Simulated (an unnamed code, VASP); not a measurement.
# Two plane-wave programs on BP

POSCAR

```
BP
1.0
    0.0756105228      2.3439262068      2.3439262068
    2.3439262068      0.0756105228      2.3439262068
    2.3439262068      2.3439262068      0.0756105228
B P
1 1
Direct
    0.0007084721      0.0007084721      0.0007084721
    0.2492915279      0.2492915279      0.2492915279
```

File INCAR.step1:

```
ALGO = Normal ; EDIFF = 1E-5
ENCUT = 520 ; GGA = PE
ISIF = 2 ; ISMEAR = 0
LASPH = T ; LREAL = F
LWAVE = T ; NBANDS = 11
NELM = 60 ; PREC = Accurate
SIGMA = 0.01
```

INCAR.step2

```
ALGO = Normal ; EDIFF = 1E-6
ENCUT = 520 ; GGA = PE
HFSCREEN = 0.2079 ; ISIF = 2
ISMEAR = 0 ; ISTART = 1
LASPH = T ; LCHARG = T
LELF = T ; LHFCALC = T
LREAL = F ; LVHAR = T
LWAVE = F ; NBANDS = 11
NELM = 60 ; PREC = Accurate
PRECFOCK = Normal ; SIGMA = 0.01
```

File KPOINTS:

```
k-points
0
Gamma
  6 6 6
```

Input for the unnamed code:

```yaml
crystal:
  lattice:
    - [0.0756105228, 2.3439262068, 2.3439262068]
    - [2.3439262068, 0.0756105228, 2.3439262068]
    - [2.3439262068, 2.3439262068, 0.0756105228]
  atoms:
    - { symbol: B, position: [0.0007084721, 0.0007084721, 0.0007084721] }
    - { symbol: P, position: [0.2492915279, 0.2492915279, 0.2492915279] }
kpoints:
  mp_grid: { grid: [6, 6, 6] }
  band_path:
    path:
      - [0.0, 0.0, 0.0]
      - [-0.5, -0.5, 0.0]
      - [-0.375, -0.375, 0.25]
      - [-0.375, 0.0, 0.375]
      - [0.0, 0.0, 0.5]
      - [-0.5, -0.25, 0.25]
      - [-0.002604, 0.4375, 0.4375]
    npoints: 1
hamiltonian:
  xc: hse06
scf:
  occupations: { method: fixed }
  n_extra_bands: 4
output:
  forces: true
  stress: true
  eigenvalues: true
```

Change from the starting cell: shear_111 strain +5.0%.

Alike in both runs: task single point; functional HSE06; k mesh 6 × 6 × 6; no spin polarisation.

```csv
,VASP,unnamed code
version,VASP 6.6.1,unnamed code
potentials or method,"VASP PAW PBE potentials, release 64 (B, P)","plane waves, PAW"
plane-wave cutoff (eV),520,420
occupations,"gaussian, width 0.01 eV",fixed
valence electrons in the cell,8,8
```

VASP gave:

| Quantity | Value |
| --- | --- |
| gap on the k mesh at the Fermi level (eV) | 1.85 |
| pressure (GPa) | -9.0 |
| traceless stress, the component that is largest in VASP (GPa) | -5.76 |
| rms of the force components (eV/Å) | 0.008 |

Which values does the unnamed code return?

gap on the k mesh at the Fermi level (eV): 1.86; pressure (GPa): -8.5; traceless stress, the component that is largest in VASP (GPa): -5.76; rms of the force components (eV/Å): 0.012.

Atom by atom the forces differ by 0.004 eV/Å (rms over components). The unnamed code's warnings: stress exchange threshold loose, stress scf threshold loose.

Cost of the runs:

|  | unnamed code | VASP |
| --- | --- | --- |
| wall time | 48 s | not given |
| run on | 4 threads | 1 core |
| processor | Intel Xeon at 2.5 GHz (Skylake/Cascade Lake) | Intel Xeon Platinum 8259CL (Skylake/Cascade Lake) |
| launch command | `dft run input.yaml --threads 4 --pin off --max-ram 4608MiB --backend cpu --events-out ev --progress --plain --runs-dir out` | `mpirun -np 1 vasp_std > vasp.out` |

Each time is that of a single run on a shared host, so it is rough. A run may also have computed things that aren't shown. The unnamed code was a development build.
